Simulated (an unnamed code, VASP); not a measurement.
**Two plane-wave programs on Hg**

```
Hg
1.0
     0.00000    2.55450    2.55450
     2.55450    0.00000    2.55450
     2.55450    2.55450    0.00000
Hg
1
Direct
  0.00000 0.00000 0.00000
```

Alike in both runs: task relaxation of cell and atoms; functional r2SCAN; k mesh 10 × 10 × 10; occupations gaussian, width 0.02 eV; no spin polarisation.

```csv
,VASP,unnamed code
version,VASP 6.6.1,unnamed code
potentials or method,"VASP PAW PBE potentials, release 64 (Hg_sv_GW)","scalar-relativistic, plane waves, PAW"
plane-wave cutoff (eV),600,500
valence electrons in the cell,20,20
```

|  | VASP | unnamed code | unnamed code less VASP |
| --- | --- | --- | --- |
| gap on the k mesh at the Fermi level, each at its own relaxed structure (eV) | none | none | - |
| relaxed volume (Å³/atom) | 28.19 | 28.49 | +0.305 |
| relaxed length of the cell vector where the two differ most in proportion (Å) | 3.416 | 3.428 | +0.0123 |

VASP's potentials were made for PBE, not for r2SCAN. A gap of «none» marks a metal or a gap that the smearing closes.

Spin-orbit coupling is off throughout. Noted on VASP's run: the volume moved by over 15 %.
